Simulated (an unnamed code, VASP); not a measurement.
# Two plane-wave programs on Si3N4

```
Si N
1.0
    11.49508    6.63669    0.00000
   -11.49508    6.63669    0.00000
     0.00000    0.00000    2.92614
Si N
18 24
Direct
  0.01870 0.80629 0.75000
  0.35203 0.47296 0.75000
  0.68536 0.13963 0.75000
  0.21240 0.01870 0.25000
  0.54574 0.68536 0.25000
  0.87907 0.35203 0.25000
  0.13963 0.45426 0.25000
  0.47296 0.12093 0.25000
  0.80629 0.78760 0.25000
  0.19371 0.21240 0.75000
  0.52704 0.87907 0.75000
  0.86037 0.54574 0.75000
  0.12093 0.64797 0.75000
  0.45426 0.31464 0.75000
  0.78760 0.98130 0.75000
  0.31464 0.86037 0.25000
  0.64797 0.52704 0.25000
  0.98130 0.19371 0.25000
  0.00000 0.66667 0.75000
  0.33333 0.33333 0.75000
  0.66667 0.00000 0.75000
  0.00000 0.33333 0.25000
  0.33333 0.00000 0.25000
  0.66667 0.66667 0.25000
  0.21306 0.45694 0.75000
  0.54639 0.12360 0.75000
  0.87972 0.79027 0.75000
  0.08945 0.87972 0.25000
  0.42279 0.54639 0.25000
  0.75612 0.21306 0.25000
  0.12360 0.57721 0.25000
  0.45694 0.24388 0.25000
  0.79027 0.91055 0.25000
  0.20973 0.08945 0.75000
  0.54306 0.75612 0.75000
  0.87640 0.42279 0.75000
  0.12028 0.20973 0.25000
  0.45361 0.87640 0.25000
  0.78694 0.54306 0.25000
  0.24388 0.78694 0.75000
  0.57721 0.45361 0.75000
  0.91055 0.12028 0.75000
```

Alike in both runs: functional PBE; k mesh 1 × 1 × 5; no spin polarisation.

The unnamed code relaxed the structure, and its values are those at the end. VASP's run is a single point on that final structure, the one shown.

```csv
,VASP,unnamed code
version,VASP 6.6.1,unnamed code
potentials or method,"VASP PAW PBE potentials, release 64 (Si, N)",plane-wave PAW DFT
plane-wave cutoff (eV),600,420
occupations,"gaussian, width 0.01 eV",fixed
valence electrons in the cell,192,192
```

|  | VASP | unnamed code | unnamed code less VASP |
| --- | --- | --- | --- |
| gap on the k mesh at the Fermi level (eV) | 4.25 | 4.26 | +0.009 |

The k mesh is coarse, so the values compare programs but aren't converged.

Cost of the runs:

|  | unnamed code | VASP |
| --- | --- | --- |
| wall time | 3 s | not given |
| run on | 4 threads | 1 core |
| processor | AMD EPYC 7R13 (Zen 3) | virtual AMD Turin |
| GPUs | 1 NVIDIA H100 GPU | none |
| launch command | not recorded | `mpirun -np 1 vasp_std > vasp.out` |

Each run was timed once on a shared host, so it is rough. The unnamed code's time covers its whole relaxation, of 2 steps. The unnamed code was a development build.
